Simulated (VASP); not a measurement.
A run of VASP 6.6.1:

Contents of POSCAR:

```
CsH
1.0
    3.8184090000      0.0000000000      0.0000000000
    0.0000000000      3.8184090000      0.0000000000
    0.0000000000      0.0000000000      3.8184090000
Cs H
1 1
Direct
    0.0000000000      0.0000000000      0.0000000000
    0.5000000000      0.5000000000      0.5000000000
```

INCAR.step1

```
SYSTEM = CsH
ALGO = Normal ; EDIFF = 1E-5
EDIFFG = -0.005 ; ENCUT = 550
GGA = PE ; GGA_COMPAT = .FALSE.
IBRION = 2 ; ISIF = 3
ISMEAR = 0 ; LASPH = .TRUE.
LCHARG = .FALSE. ; LREAL = .FALSE.
LWAVE = .TRUE. ; NELM = 120
NELMIN = 4 ; NSW = 100
PREC = Accurate ; SIGMA = 0.01
```

INCAR.step2

```
SYSTEM = CsH
ALGO = Normal ; EDIFF = 1E-7
EDIFFG = -0.01 ; ENCUT = 550
GGA_COMPAT = .FALSE. ; IBRION = 2
ISIF = 3 ; ISMEAR = 0
ISTART = 1 ; LASPH = .TRUE.
LCHARG = .FALSE. ; LMIXTAU = .TRUE.
LREAL = .FALSE. ; LWAVE = .FALSE.
METAGGA = R2SCAN ; NELM = 120
NELMIN = 4 ; NSW = 80
PREC = Accurate ; SIGMA = 0.01
```

The input KPOINTS:

```
k-points
0
G
  6 6 6
  0 0 0
```

Potentials or basis: VASP PAW PBE potentials, release 64 (Cs_sv, H).

Run with:

```sh
$ cat potpaw_PBE.64/Cs_sv/POTCAR potpaw_PBE.64/H/POTCAR > POTCAR
$ cp INCAR.step1 INCAR
$ mpirun -np 1 vasp_std > vasp.out
$ cp INCAR.step2 INCAR
$ mpirun -np 1 vasp_std > vasp.out
```

Hardware: 1 thread of Intel(R) Xeon(R) Processor (Emerald Rapids) (shared host).

Q: Estimate the wall time of this run.

A: It took 68 s on 1 thread of Intel(R) Xeon(R) Processor (Emerald Rapids), on a shared host, peak memory 0.17 GiB. Counts: k points 20, ion steps 1.
